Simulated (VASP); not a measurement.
The system is Cr.

```
Cr
1.0
    -1.43265    1.43265    1.43265
     1.43265   -1.43265    1.43265
     1.43265    1.43265   -1.43265
Cr
1
Direct
  0.00000 0.00000 0.00000
```

```yaml
Program: VASP 6.6.1
Task: relaxation of cell and atoms
Functional: PBE
Potentials_or_basis: VASP PAW PBE potentials, release 64 (Cr_pv)
Cutoff: 600 eV
k_mesh: 21 × 21 × 21
Occupations: fermi-dirac, width 0.08 eV
Spin: no spin polarisation
```

At the start: pressure -4.9 GPa; volume 11.76 Å³/atom.

Problem. Where does the relaxation end?

Solution. Over 3 steps the energy falls by 3.6 meV/atom and the volume is 11.53 Å³/atom (-1.9 %); space group Im-3m (No. 229, to 0.05 Å).

The path:
| step | energy change (eV) | largest force (eV/Å) | pressure (GPa) | volume (Å³) |
| --- | --- | --- | --- | --- |
| 1 | 0.0000 | 0.0000 | -4.88 | 11.76 |
| 2 | 0.0065 | 0.0000 | 8.98 | 11.16 |
| 3 | -0.0036 | 0.0000 | -0.06 | 11.53 |

Final structure:
```yaml
crystal:
  lattice:
    - [-1.42334, 1.42334, 1.42334]
    - [1.42334, -1.42334, 1.42334]
    - [1.42334, 1.42334, -1.42334]
  atoms:
    - { symbol: Cr, position: [0.00000, 0.00000, 0.00000] }
```

Caveat: the run has no spin polarisation.

The PBE cell relaxation behind this needed 38 s (wall time) on one MPI rank of AMD EPYC 9R45 (Zen 5). The command was `mpirun -np 1 vasp_std > vasp.out`. The host was shared, so the time is rough.
